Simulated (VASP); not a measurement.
# Sb (P6_3/mmc) in VASP: notebook, part 2 of 2

VASP 6.6.1.

## (3) Single point, PBEsol

INCAR

```
  PREC = Accurate
  ENCUT = 500
  EDIFF = 1E-6
  ISMEAR = 0
  SIGMA = 0.1
  LREAL = False
  LASPH = True
  NELM = 120
  ALGO = Normal
  ISIF = 2
  LWAVE = False
  LCHARG = False
  GGA = PS
  NBANDS = 12
  GGA_COMPAT = False
```

KPOINTS

```
Automatic mesh
0
Gamma
  6 6 4
```

POSCAR

```
Sb
1.0
    2.8968574157      0.0000000000      0.0000000000
   -1.4484287078      2.5087521131      0.0000000000
    0.0000000000      0.0000000000      4.4978668090
Sb
2
Direct
    0.3333333333      0.6666666667      0.2500000000
    0.6666666667      0.3333333333      0.7500000000
```

Potentials or basis: VASP PAW PBE potentials, release 64 (Sb).

Launch:

```console
> cat potpaw_PBE.64/Sb/POTCAR > POTCAR
> mpirun -np 1 vasp_std > vasp.out
```

OUTCAR:

```text
PREC = Accurate
   ENCUT = 500
   EDIFF = 1E-6
   ISMEAR = 0
   LREAL = False
   LASPH = True
   NELM = 120
   ISIF = 2
   GGA = PS

 ion  position               nearest neighbor table
   1  0.333  0.667  0.250-   2 2.80   2 2.80   2 2.80   2 2.80   2 2.80   2 2.80
   2  0.667  0.333  0.750-   1 2.80   1 2.80   1 2.80   1 2.80   1 2.80   1 2.80

  LATTYP: Found a hexagonal cell.
 ALAT       =     2.8968574157
 C/A-ratio  =     1.5526711065

  Lattice vectors:

 A1 = (   2.8968574157,   0.0000000000,   0.0000000000)
 A2 = (  -1.4484287078,   2.5087521131,   0.0000000000)
 A3 = (   0.0000000000,   0.0000000000,   4.4978668090)

Analysis of symmetry for initial positions (statically):
=====================================================================
 Subroutine PRICEL returns:
 Original cell was already a primitive cell.

 Routine SETGRP: Setting up the symmetry group for a
 hexagonal supercell.

 Subroutine GETGRP returns: Found 24 space group operations
 (whereof 12 operations were pure point group operations)
 out of a pool of 24 trial point group operations.

The static configuration has the point symmetry D_3d.
 The point group associated with its full space group is D_6h.

Analysis of symmetry for dynamics (positions and initial velocities):
=====================================================================
 Subroutine PRICEL returns:
 Original cell was already a primitive cell.

 Routine SETGRP: Setting up the symmetry group for a
 hexagonal supercell.

 Subroutine GETGRP returns: Found 24 space group operations
 (whereof 12 operations were pure point group operations)
 out of a pool of 24 trial point group operations.

The dynamic configuration has the point symmetry D_3d.
 The point group associated with its full space group is D_6h.

 Subroutine INISYM returns: Found 24 space group operations
 (whereof 12 operations are pure point group operations),
 and found     1 'primitive' translations
[... 116 lines left out ...]
   GGA     = PS    functional components
   LHFCALC =     F    Hartree Fock is set to
   AEXX    =    0.0000 exact exchange contribution
   IVDW    =     0    specifies the selected vdW correction
   LEPSILON=     F    determine dielectric tensor
   LRPA    =     F    only Hartree local field effects (RPA)
 non-spin polarized calculation
 Gauss-broadening in eV      SIGMA  =   0.10
  energy-cutoff  :      500.00
  volume of cell :       32.69
 maximum number of plane-waves:       844
 NGX is ok and might be reduce to    24

 number of electron      10.0000000 magnetization

 Free energy of the ion-electron system (eV)
  ---------------------------------------------------
  ext. energy  EPLUGINS =         0.00000000
  ---------------------------------------------------
  free energy    TOTEN  =        -4.93731356 eV

  energy without entropy =       -4.93055694  energy(sigma->0) =       -4.93393525

 E-fermi :  16.8843     XC(G=0): -12.6309

 val. band max:       16.6427678842   @ k =   0.1667   0.0000   0.0000
 cond. band min:      16.9092919583   @ k =   0.5000  -0.0000   0.2500
 fundamental gap:      0.2665240741
 Fermi energy:        16.8843247790

 k-point     1 :       0.0000    0.0000    0.0000
  band No.  band energies     occupation
      1      -1.5113      2.00000
      2       6.6009      2.00000
      3       6.9905      2.00000
      4      21.9864      0.00000
      5      21.9864      0.00000
      6      24.6264      0.00000
      7      24.6264      0.00000
      8      25.2155      0.00000
      9      25.7343      0.00000
     10      28.0786      0.00000
     11      29.1544      0.00000
     12      29.8946      0.00000
[... 286 lines left out ...]
 k-point    21 :       0.3333    0.3333    0.5000
  band No.  band energies     occupation
      1       8.4016      2.00000
      2       8.4016      2.00000
      3       9.1829      2.00000
      4       9.1829      2.00000
      5      10.8401      2.00000
      6      10.8401      2.00000
      7      22.6157      0.00000
      8      22.6157      0.00000
      9      25.9323      0.00000
     10      25.9323      0.00000
     11      26.6350      0.00000
     12      26.6350      0.00000

------------------------ aborting loop because EDIFF is reached ----------------------------------------

  FORCE on cell =-STRESS in cart. coord.  units (eV):
  Direction    XX          YY          ZZ          XY          YZ          ZX
  --------------------------------------------------------------------------------------
  -------------------------------------------------------------------------------------
  Total       19.1399165     19.1399165     19.7816695      0.0000000      0.0000000      0.0000000
  in kB      938.1216501    938.1216500    969.5764587      0.0000000      0.0000000      0.0000000
  external PRESSURE =     948.6065863 kB  Pullay stress =       0.0000000 kB

 VOLUME and BASIS-vectors are now :
 -----------------------------------------------------------------------------
  energy-cutoff  :      500.00
  volume of cell :       32.69
      direct lattice vectors                 reciprocal lattice vectors
     2.896857416  0.000000000  0.000000000     0.345201664  0.199302274  0.000000000
    -1.448428708  2.508752113  0.000000000     0.000000000  0.398604547  0.000000000
     0.000000000  0.000000000  4.497866809     0.000000000  0.000000000  0.222327615

 POSITION                                       TOTAL-FORCE (eV/Angst)
 -----------------------------------------------------------------------------------
     -0.00000      1.67250      1.12447        -0.000000      0.000000      0.000000
      1.44843      0.83625      3.37340         0.000000     -0.000000      0.000000
 -----------------------------------------------------------------------------------
    total drift:                               -0.000000      0.000000      0.000000

  FREE ENERGIE OF THE ION-ELECTRON SYSTEM (eV)
  ---------------------------------------------------
  free  energy   TOTEN  =        -4.9373135627 eV

  energy  without entropy=       -4.9305569350  energy(sigma->0) =       -4.93393525
```

Run time: 9.3 s. Hardware: 1 thread of Intel Xeon 8481C, shared host; peak memory 0.15 GiB.

What came out:

```yaml
Free_energy: -4.9373 eV
Pressure: 94.9 GPa
Band_gap_on_the_k_mesh: zero (bands 5 and 6 overlap by 12.79 eV)
```

Caveat: the k points lie up to 0.42 Å⁻¹ apart, too coarse for converged energies and pressures of a metal; the PAW data sets were made with another functional, which shifts forces and pressure a little; spin-orbit coupling is left out, which moves the levels of the heavy elements.

## (4) Single point, PBEsol

This run uses another cell than the first one, of 26.08 Å³/atom.

INCAR

```
SYSTEM = Sb
  PREC = Accurate
  ENCUT = 500
  EDIFF = 1E-6
  ISMEAR = 0
  SIGMA = 0.1
  LREAL = .FALSE.
  LASPH = .TRUE.
  NELM = 120
  ALGO = Normal
  ISIF = 2
  LWAVE = .FALSE.
  LCHARG = .FALSE.
  GGA = PS
  NBANDS = 12
  GGA_COMPAT = .FALSE.
```

KPOINTS

```
Automatic mesh
0
G
  6 6 4
  0 0 0
```

POSCAR

```
Sb
1.0
    3.2926307044      0.0000000000      0.0000000000
   -1.6463153522      2.8515018353      0.0000000000
    0.0000000000      0.0000000000      5.5545680823
Sb
2
Direct
    0.3333333333      0.6666666667      0.2500000000
    0.6666666667      0.3333333333      0.7500000000
```

Potentials or basis: VASP PAW PBE potentials, release 64 (Sb).

Launch:

```console
> cat potpaw_PBE.64/Sb/POTCAR > POTCAR
> mpirun -np 1 vasp_std > vasp.out
```

OUTCAR:

```text
SYSTEM = Sb
   PREC = Accurate
   ENCUT = 500
   EDIFF = 1E-6
   ISMEAR = 0
   LREAL = .FALSE.
   LASPH = .TRUE.
   NELM = 120
   ISIF = 2
   GGA = PS

 ion  position               nearest neighbor table
   1  0.333  0.667  0.250-   2 3.37   2 3.37   2 3.37   2 3.37   2 3.37   2 3.37
   2  0.667  0.333  0.750-   1 3.37   1 3.37   1 3.37   1 3.37   1 3.37   1 3.37

  LATTYP: Found a hexagonal cell.
 ALAT       =     3.2926307044
 C/A-ratio  =     1.6869696547

  Lattice vectors:

[... 499 lines left out ...]

  FORCE on cell =-STRESS in cart. coord.  units (eV):
  Direction    XX          YY          ZZ          XY          YZ          ZX
  --------------------------------------------------------------------------------------
  -------------------------------------------------------------------------------------
  Total       -0.0171162     -0.0171162     -0.0124808      0.0000000     -0.0000000      0.0000000
  in kB       -0.5258381     -0.5258381     -0.3834308      0.0000000     -0.0000000      0.0000000
  external PRESSURE =      -0.4783690 kB  Pullay stress =       0.0000000 kB

 VOLUME and BASIS-vectors are now :
 -----------------------------------------------------------------------------
  energy-cutoff  :      500.00
  volume of cell :       52.15
      direct lattice vectors                 reciprocal lattice vectors
     3.292630704  0.000000000  0.000000000     0.303708521  0.175346196  0.000000000
    -1.646315352  2.851501835  0.000000000     0.000000000  0.350692392  0.000000000
     0.000000000  0.000000000  5.554568082     0.000000000  0.000000000  0.180032000

 POSITION                                       TOTAL-FORCE (eV/Angst)
 -----------------------------------------------------------------------------------
     -0.00000      1.90100      1.38864         0.000000     -0.000000      0.000000
      1.64632      0.95050      4.16593        -0.000000      0.000000      0.000000
 -----------------------------------------------------------------------------------
    total drift:                               -0.000000      0.000000      0.000000

  FREE ENERGIE OF THE ION-ELECTRON SYSTEM (eV)
  ---------------------------------------------------
  free  energy   TOTEN  =        -8.8110053412 eV

  energy  without entropy=       -8.8091979963  energy(sigma->0) =       -8.81010167
```

OSZICAR:

```text
N       E                     dE             d eps       ncg     rms          rms(c)
DAV:   1     0.323445512632E+02    0.32345E+02   -0.33963E+03   504   0.630E+02
DAV:   2    -0.717301901044E+01   -0.39518E+02   -0.38178E+02   660   0.106E+02
DAV:   3    -0.881263426469E+01   -0.16396E+01   -0.16336E+01   604   0.245E+01
DAV:   4    -0.882438772737E+01   -0.11753E-01   -0.11753E-01   592   0.257E+00
DAV:   5    -0.882452513703E+01   -0.13741E-03   -0.13741E-03   584   0.293E-01    0.248E+00
DAV:   6    -0.881581254338E+01    0.87126E-02   -0.35323E-03   568   0.282E-01    0.142E+00
DAV:   7    -0.881101663590E+01    0.47959E-02   -0.67915E-03   564   0.392E-01    0.373E-02
DAV:   8    -0.881100539682E+01    0.11239E-04   -0.82593E-05   592   0.664E-02    0.148E-02
DAV:   9    -0.881100534124E+01    0.55581E-07   -0.13761E-06   436   0.946E-03
   1 F= -.88110053E+01 E0= -.88101017E+01  d E =-.180734E-02
```

stdout:

```text
POSCAR found type information on POSCAR Sb
 POSCAR found :  1 types and       2 ions
 scaLAPACK will be used
 -----------------------------------------------------------------------------
|                                                                             |
|                                                                             |
|     You enforced a specific xc type in the INCAR file but a different       |
|     I HOPE YOU KNOW WHAT YOU ARE DOING!                                     |
|                                                                             |
 -----------------------------------------------------------------------------

 LDA part: xc-table for (Slater+PW92), standard interpolation
 POSCAR, INCAR and KPOINTS ok, starting setup
 FFT: planning ... GRIDC
 FFT: planning ... GRID_SOFT
 FFT: planning ... GRID
 WAVECAR not read
 entering main loop
```

Wall time 7.2 s (1 thread of Intel Xeon 8481C, shared host); peak memory 0.16 GiB.

Results:

```yaml
Free_energy: -8.8110 eV
Pressure: 0.0 GPa
Band_gap_on_the_k_mesh: zero (bands 5 and 6 overlap by 8.28 eV)
```

Levels at points of the mesh, in eV from the Fermi level:
```tsv
k point	band 3	band 4	band 5	band 6	band 7	band 8
(0.00, 0.00, 0.00)	-6.19	4.00	4.00	5.00	5.55	5.55
(0.50, 0.00, 0.00)	-4.70	-3.54	-2.41	-0.28	0.53	3.65
(0.00, 0.00, 0.50)	-1.31	-1.31	4.77	4.77	4.77	4.77
(0.50, 0.00, 0.50)	-5.64	-5.64	1.56	1.56	1.73	1.73
```

Caveat: the k points lie up to 0.37 Å⁻¹ apart, too coarse for converged energies and pressures of a metal; the PAW data sets were made with another functional, which shifts forces and pressure a little; spin-orbit coupling is left out, which moves the levels of the heavy elements.

## (5) Overview

```tsv
task	cell	gap on the mesh (eV)	pressure (GPa)
relaxation of cell and atoms	relaxed from a = 2.897, b = 2.897, c = 4.498 Å, angles 90.0, 90.0, 120.0°, 2 atoms	none	0.0
single point	a = 2.897, b = 2.897, c = 4.498 Å, angles 90.0, 90.0, 120.0°, 2 atoms	none	94.9
single point	a = 3.293, b = 3.293, c = 5.555 Å, angles 90.0, 90.0, 120.0°, 2 atoms	none	0.0
```

Alike in all rows: level PBEsol; potentials or basis VASP PAW PBE potentials, release 64 (Sb); no spin polarisation; k mesh 6 × 6 × 4; cutoff (eV) 500; smearing gaussian 0.1 eV.

Caveats: all runs use coarse meshes; the PAW data sets were made with another functional, which shifts forces and pressure a little; spin-orbit coupling is left out, which moves the levels of the heavy elements; the volume moved by over 15 % at a fixed basis, so the end points are rough (at least some runs).

Absolute energies hang on the potentials; compare differences alone.

The gap in the log of VASP goes by the Fermi energy; the results here count the filled bands.